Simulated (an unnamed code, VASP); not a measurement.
# ScSb2N3: VASP beside the unnamed code

```
Sc Sb N
1.0
     5.86633    0.00000    0.00000
    -2.93316    5.08039    0.00000
     0.00000    0.00000    3.10072
Sc Sb N
1 2 3
Cartesian
  0.0000 0.0000 0.0000
  0.0000 3.3869 0.0000
  2.9332 1.6935 0.0000
  -1.4666 2.5402 1.5504
  1.4666 2.5402 1.5504
  2.9332 0.0000 1.5504
```

Change from the starting cell: species swapped into the CeSi2Ru3 type (P6/mmm, No. 191).

Alike in both runs: functional PBE; k mesh 6 × 6 × 12; occupations gaussian, width 0.1 eV; no spin polarisation.

The unnamed code relaxed the structure, and its values are those at the end. VASP's run is a single point on that final structure, the one shown.

```csv
,VASP,unnamed code
version,VASP 6.6.1,unnamed code
potentials or method,"VASP PAW PBE potentials, release 64 (Sc_sv, Sb, N)","scalar-relativistic, plane waves, PAW"
plane-wave cutoff (eV),520,420
valence electrons in the cell,36,56
```

The unnamed code gave:

- gap on the k mesh at the Fermi level (eV): none
- pressure (GPa): 0.0

What did VASP give for the same quantities?

gap on the k mesh at the Fermi level (eV): none; pressure (GPa): -0.5.

A gap of «none» marks a metal or a gap that the smearing closes. VASP's potentials hold 36 valence electrons a cell and the unnamed code's 56, so a difference there can come from the potentials and not from the codes.

Spin-orbit coupling is off throughout.

Cost of the runs:

- unnamed code: 52 s of wall time on 1 thread of an Arm Neoverse V1, started by `dft run input.yaml --threads 1 --pin off --max-ram 2560MiB --backend cpu --events-out ev --progress --plain --runs-dir out`.

Each time is that of a single run on a host shared with other jobs, which can slow it. The unnamed code's time covers its whole relaxation, of 5 steps. The unnamed code was a development build. These times show the scale of the cost.
